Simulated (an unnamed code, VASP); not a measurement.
# One calculation of AsS5, two programs

INCAR

```
ALGO = Normal
EDIFF = 1E-6
EDIFFG = -0.04
ENCUT = 600
GGA = PE
IBRION = 2
ISIF = 3
ISMEAR = 0
LASPH = T
LCHARG = F
LREAL = F
LWAVE = F
NELM = 100
NSW = 90
PREC = Accurate
SIGMA = 0.1
```

The input KPOINTS:

```
k-points
0
Gamma
  6 6 4
```

Contents of POSCAR:

```
AsS5
1.0
    5.7425430636      0.0000000000      0.0000000000
   -2.8712715318      4.9731881754      0.0000000000
    0.0000000000      0.0000000000      3.8245948758
As S
1 5
Direct
    0.0000000000      0.0000000000      0.0000000000
    0.5000000000      0.0000000000      0.5000000000
    0.5000000000      0.5000000000      0.5000000000
    0.0000000000      0.5000000000      0.5000000000
    0.3333333333      0.6666666667      0.0000000000
    0.6666666667      0.3333333333      0.0000000000
```

Input for the unnamed code:

```yaml
crystal:
  lattice:
    - [5.7425430636, 0.0, 0.0]
    - [-2.8712715318, 4.9731881754, 0.0]
    - [0.0, 0.0, 3.8245948758]
  atoms:
    - { symbol: As, position: [0.0, 0.0, 0.0] }
    - { symbol: S, position: [0.5, 0.0, 0.5] }
    - { symbol: S, position: [0.5, 0.5, 0.5] }
    - { symbol: S, position: [0.0, 0.5, 0.5] }
    - { symbol: S, position: [0.3333333333, 0.6666666667, 0.0] }
    - { symbol: S, position: [0.6666666667, 0.3333333333, 0.0] }
basis:
  ecutwfc: 420
kpoints:
  mp_grid: { grid: [6, 6, 4] }
hamiltonian:
  xc: pbe
scf:
  occupations: { method: gaussian, width: 0.1 }
  lower_state_search: "off"
output:
  forces: true
  stress: true
  eigenvalues: true
relax:
  adjacent_minimum: "off"
  f_tol: 0.04
  max_steps: 70
  cell: { stress_tol: 0.4 }
```

Change from the starting cell: species swapped into the NdCo5 type (P6/mmm, No. 191).

Alike in both runs: task relaxation of cell and atoms; functional PBE; k mesh 6 × 6 × 4; occupations gaussian, width 0.1 eV; no spin polarisation.

```csv
,VASP,unnamed code
version,VASP 6.6.1,unnamed code
potentials or method,"VASP PAW PBE potentials, release 64 (As, S)","scalar-relativistic, plane waves, PAW"
plane-wave cutoff (eV),600,420
valence electrons in the cell,35,45
```

VASP gave:

- gap on the k mesh at the Fermi level, each at its own relaxed structure (eV): none
- relaxed volume (Å³/atom): 19.44
- relaxed length of the cell vector where the two differ most in proportion (Å): 3.262

Question: What did the unnamed code give for the same quantities?

Answer: gap on the k mesh at the Fermi level, each at its own relaxed structure (eV): none; relaxed volume (Å³/atom): 19.42; relaxed length of the cell vector where the two differ most in proportion (Å): 3.276.

A gap of «none» marks a metal or a gap that the smearing closes. VASP's potentials hold 35 valence electrons a cell and the unnamed code's 45, so a difference there can come from the potentials and not from the codes.

The k mesh is coarse, so the values compare programs but aren't converged.

Time and hardware:

|  | unnamed code | VASP |
| --- | --- | --- |
| wall time | 35 s | not given |
| run on | 1 thread | 1 core |
| processor | Intel Xeon at 2.7 GHz | Intel Xeon Platinum 8488C (Sapphire Rapids) |
| launch command | `dft run input.yaml --threads 1 --pin off --max-ram 2560MiB --backend cpu --events-out ev --progress --plain --runs-dir out` | `mpirun -np 1 vasp_std > vasp.out` |

Each run was timed once on a shared host, so it is rough. The unnamed code's time covers its whole relaxation, of 8 steps. The unnamed code was a development build.
